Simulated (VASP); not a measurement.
# MgS in VASP: notebook, part 2 of 2

VASP 6.6.1.

## (3) Single point, PBE (strain -0.025 along x and y, -0.025 along z)

Input file INCAR:

```
PREC = Accurate ; ENCUT = 600
EDIFF = 1E-6 ; ISMEAR = 0
SIGMA = 0.05 ; LREAL = False
LASPH = True ; NELM = 120
ALGO = Normal ; ISIF = 2
LWAVE = False ; LCHARG = False
GGA = PE ; NBANDS = 11
GGA_COMPAT = False
```

Input file KPOINTS:

```
regular mesh
0
Gamma
  8 8 8
```

Input file POSCAR:

```
MgS
1.0
    0.0000000000      2.5366087500      2.5366087500
    2.5366087500      0.0000000000      2.5366087500
    2.5366087500      2.5366087500      0.0000000000
Mg S
1 1
Direct
    0.0000000000      0.0000000000      0.0000000000
    0.5000000000      0.5000000000      0.5000000000
```

Potentials or basis: VASP PAW PBE potentials, release 64 (Mg, S).

Started as:

```
$ cat potpaw_PBE.64/Mg/POTCAR potpaw_PBE.64/S/POTCAR > POTCAR
$ mpirun -np 1 vasp_std > vasp.out
```

OUTCAR:

```text
PREC = Accurate
   ENCUT = 600
   EDIFF = 1E-6
   ISMEAR = 0
   LREAL = False
   LASPH = True
   NELM = 120
   ISIF = 2
   GGA = PE

 ion  position               nearest neighbor table
   1  0.000  0.000  0.000-   2 2.54   2 2.54   2 2.54   2 2.54   2 2.54   2 2.54
   2  0.500  0.500  0.500-   1 2.54   1 2.54   1 2.54   1 2.54   1 2.54   1 2.54

  LATTYP: Found a face centered cubic cell.
 ALAT       =     5.0732175000

  Lattice vectors:

 A1 = (   0.0000000000,   2.5366087500,   2.5366087500)
 A2 = (   2.5366087500,   0.0000000000,   2.5366087500)
 A3 = (   2.5366087500,   2.5366087500,   0.0000000000)

Analysis of symmetry for initial positions (statically):
=====================================================================
 Subroutine PRICEL returns:
 Original cell was already a primitive cell.

 Routine SETGRP: Setting up the symmetry group for a
 face centered cubic supercell.

 Subroutine GETGRP returns: Found 48 space group operations
 (whereof 48 operations were pure point group operations)
 out of a pool of 48 trial point group operations.

The static configuration has the point symmetry O_h .

Analysis of symmetry for dynamics (positions and initial velocities):
[... 174 lines left out ...]
      6      12.3254      0.00000
      7      12.3254      0.00000
      8      12.3254      0.00000
      9      14.8579      0.00000
     10      14.8579      0.00000
     11      17.1408      0.00000
[... 309 lines left out ...]
 k-point    24 :      -0.3750    0.2500    0.1250
  band No.  band energies     occupation
      1      -6.9539      2.00000
      2      -0.2590      2.00000
      3       2.0599      2.00000
      4       3.1392      2.00000
      5      10.1780      0.00000
      6      10.6951      0.00000
      7      13.0901      0.00000
      8      14.2195      0.00000
      9      17.0313      0.00000
     10      18.4174      0.00000
     11      20.4950      0.00000

 [... further k-points ...]

------------------------ aborting loop because EDIFF is reached ----------------------------------------

  FORCE on cell =-STRESS in cart. coord.  units (eV):
  Direction    XX          YY          ZZ          XY          YZ          ZX
  --------------------------------------------------------------------------------------
  -------------------------------------------------------------------------------------
  Total        1.5945158      1.5945158      1.5945158      0.0000000      0.0000000     -0.0000000
  in kB       78.2616422     78.2616422     78.2616422      0.0000000      0.0000000     -0.0000000
  external PRESSURE =      78.2616422 kB  Pullay stress =       0.0000000 kB

 VOLUME and BASIS-vectors are now :
 -----------------------------------------------------------------------------
  energy-cutoff  :      600.00
  volume of cell :       32.64
      direct lattice vectors                 reciprocal lattice vectors
     0.000000000  2.536608750  2.536608750    -0.197113567  0.197113567  0.197113567
     2.536608750  0.000000000  2.536608750     0.197113567 -0.197113567  0.197113567
     2.536608750  2.536608750  0.000000000     0.197113567  0.197113567 -0.197113567

 POSITION                                       TOTAL-FORCE (eV/Angst)
 -----------------------------------------------------------------------------------
      0.00000      0.00000      0.00000         0.000000      0.000000      0.000000
      2.53661      2.53661      2.53661        -0.000000     -0.000000     -0.000000
 -----------------------------------------------------------------------------------
    total drift:                               -0.000000     -0.000000      0.000000

  FREE ENERGIE OF THE ION-ELECTRON SYSTEM (eV)
  ---------------------------------------------------
  free  energy   TOTEN  =        -8.4355374778 eV

  energy  without entropy=       -8.4355374778  energy(sigma->0) =       -8.43553748
```

Wall time 15 s (1 thread of Intel Xeon 8259CL, shared host); peak memory 0.17 GiB.

Results:

* Free energy: -8.4355 eV
* Pressure: 7.8 GPa
* Band gap on the k mesh: 2.94 eV (least direct gap 4.34 eV)

Caveat: the cell differs from its parent crystal (strain -0.025 along x and y, -0.025 along z); the cell stands under pressure.

## (4) Single point, PBE (strain +0.025 along x and y, +0.025 along z)

Input file INCAR:

```
SYSTEM = MgS
PREC = Accurate
ENCUT = 600
EDIFF = 1E-6
ISMEAR = 0
SIGMA = 0.05
LREAL = .FALSE.
LASPH = .TRUE.
NELM = 120
ALGO = Normal
ISIF = 2
LWAVE = .FALSE.
LCHARG = .FALSE.
GGA = PE
NBANDS = 11
GGA_COMPAT = .FALSE.
```

Input file KPOINTS:

```
regular mesh
0
G
  8 8 8
  0 0 0
```

Input file POSCAR:

```
MgS
1.0
    0.0000000000      2.6666912500      2.6666912500
    2.6666912500      0.0000000000      2.6666912500
    2.6666912500      2.6666912500      0.0000000000
Mg S
1 1
Direct
    0.0000000000      0.0000000000      0.0000000000
    0.5000000000      0.5000000000      0.5000000000
```

Started as:

```
$ cat potpaw_PBE.64/Mg/POTCAR potpaw_PBE.64/S/POTCAR > POTCAR
$ mpirun -np 1 vasp_std > vasp.out
```

It used 13 s of CPU time on 1 thread of Intel Xeon 8259CL, on a shared host.

Results (log left out):

- Free energy: -8.4724 eV
- Pressure: -4.1 GPa
- Band gap on the k mesh: 2.61 eV (least direct gap 3.15 eV)

Levels at points of the mesh, in eV from the valence-band top:
```tsv
k point	band 2	band 3	band 4	band 5	band 6	band 7
(0.00, 0.00, 0.00)	0.00	0.00	0.00	3.15	7.99	7.99
(0.50, 0.00, 0.00)	-4.45	-0.51	-0.51	4.44	6.81	6.81
(0.50, 0.50, 0.00)	-3.82	-1.52	-1.52	2.61	4.60	11.29
```

Caveat: the cell differs from its parent crystal (strain +0.025 along x and y, +0.025 along z); the cell stands under tension. A k mesh can miss the band edges.

## (5) Single point, PBE (strain +0.050 along x and y, +0.050 along z)

Input file INCAR:

```
ALGO = Normal
EDIFF = 1E-6
ENCUT = 600
GGA = PE
GGA_COMPAT = False
ISIF = 2
ISMEAR = 0
LASPH = True
LCHARG = True
LELF = True
LREAL = False
LVHAR = True
LWAVE = False
NBANDS = 11
NELM = 120
PREC = Accurate
SIGMA = 0.05
```

Input file KPOINTS:

```
k-points
0
Gamma
  8 8 8
```

Input file POSCAR:

```
MgS
1.0
    0.0000000000      2.7317325000      2.7317325000
    2.7317325000      0.0000000000      2.7317325000
    2.7317325000      2.7317325000      0.0000000000
Mg S
1 1
Direct
    0.0000000000      0.0000000000      0.0000000000
    0.5000000000      0.5000000000      0.5000000000
```

Started as:

```
$ cat potpaw_PBE.64/Mg/POTCAR potpaw_PBE.64/S/POTCAR > POTCAR
$ mpirun -np 1 vasp_std > vasp.out
```

Wall time 19 s (1 thread of Intel Xeon 8259CL, shared host); peak memory 0.18 GiB.

It converged, with:

```
Free energy            : -8.3663 eV
Pressure               : -7.6 GPa
Band gap on the k mesh : 2.44 eV (least direct gap 2.66 eV)
```

Levels at points of the mesh, in eV from the valence-band top:
| k point | band 1 | band 2 | band 3 | band 4 | band 5 | band 6 | band 7 | band 8 |
| --- | --- | --- | --- | --- | --- | --- | --- | --- |
| (0.00, 0.00, 0.00) | -11.92 | 0.00 | 0.00 | 0.00 | 2.66 | 8.00 | 8.00 | 8.00 |
| (0.50, 0.00, 0.00) | -10.95 | -4.11 | -0.44 | -0.44 | 4.32 | 6.70 | 6.70 | 8.55 |
| (0.50, 0.50, 0.00) | -10.68 | -3.48 | -1.38 | -1.38 | 2.44 | 4.77 | 10.62 | 11.92 |

Caveat: the cell differs from its parent crystal (strain +0.050 along x and y, +0.050 along z); the cell stands under tension.

## (6) Single point, PBE (strain -0.050 along x and y, +0.000 along z)

Input file INCAR:

```
SYSTEM = MgS
ALGO = Normal ; EDIFF = 1E-6
ENCUT = 600 ; GGA = PE
GGA_COMPAT = .False. ; ISIF = 2
ISMEAR = 0 ; LASPH = .True.
LCHARG = .True. ; LELF = .True.
LREAL = .False. ; LVHAR = .True.
LWAVE = .False. ; NBANDS = 11
NELM = 120 ; PREC = Accurate
SIGMA = 0.05
```

Input file KPOINTS:

```
k-points
0
Gamma
  8 8 8
  0 0 0
```

Input file POSCAR:

```
MgS
1.0
    0.0000000000      2.4715675000      2.6016500000
    2.4715675000      0.0000000000      2.6016500000
    2.4715675000      2.4715675000      0.0000000000
Mg S
1 1
Direct
    0.0000000000      0.0000000000      0.0000000000
    0.5000000000      0.5000000000      0.5000000000
```

Potentials or basis: VASP PAW PBE potentials, release 64 (Mg, S).

Started as:

```
$ cat potpaw_PBE.64/Mg/POTCAR potpaw_PBE.64/S/POTCAR > POTCAR
$ mpirun -np 1 vasp_std > vasp.out
```

Wall time 31 s (1 thread of Intel Xeon 8259CL, shared host); peak memory 0.18 GiB.

Results (log left out):

```
Free energy            : -8.3562 eV
Pressure               : 11.3 GPa
Band gap on the k mesh : 2.78 eV (least direct gap 4.44 eV)
```

Stress tensor (GPa, compression positive):
```
14.19  0.00  0.00
 0.00 14.19  0.00
 0.00  0.00  5.60
```

Levels at points of the mesh, in eV from the valence-band top:
```csv
k point,band 1,band 2,band 3,band 4,band 5,band 6,band 7,band 8,band 9
"(0.00, 0.00, 0.00)",-13.42,-0.19,-0.19,0.00,4.44,7.38,7.95,7.95,9.95
"(0.50, 0.00, 0.00)",-11.84,-5.53,-0.94,-0.75,4.51,6.68,7.20,11.13,12.64
"(0.50, 0.50, 0.00)",-11.54,-4.93,-1.87,-1.87,3.12,4.06,12.57,12.91,14.59
"(0.50, 0.00, 0.50)",-11.30,-4.85,-2.36,-1.90,2.78,3.88,12.98,13.07,13.47
```

Caveat: the cell differs from its parent crystal (strain -0.050 along x and y, +0.000 along z); the stress differs along the axes, from 6 to 14 GPa. A k mesh can miss the band edges.

## (7) The runs side by side

| cell | gap on the mesh (eV) | pressure (GPa) |
| --- | --- | --- |
| a = 3.495 Å, angles 60.0°, 2 atoms | 3.09 | 17.3 |
| a = 3.587 Å, angles 60.0°, 2 atoms | 2.94 | 7.8 |
| a = 3.771 Å, angles 60.0°, 2 atoms | 2.61 | -4.1 |
| a = 3.863 Å, angles 60.0°, 2 atoms | 2.44 | -7.6 |
| a = 3.588, b = 3.588, c = 3.495 Å, angles 60.9, 60.9, 58.3°, 2 atoms | 2.78 | 11.3 |

Alike in all rows: task single point; level PBE; potentials or basis VASP PAW PBE potentials, release 64 (Mg, S); no spin polarisation; k mesh 8 × 8 × 8; cutoff (eV) 600; smearing gaussian 0.05 eV.

Caveats: the cell stands under pressure (at least some runs); the cell stands under tension (at least some runs); the stress differs along the axes, from 6 to 14 GPa (at least some runs).

Total energies depend on the potentials used, so only differences within one code and one set of settings carry meaning.
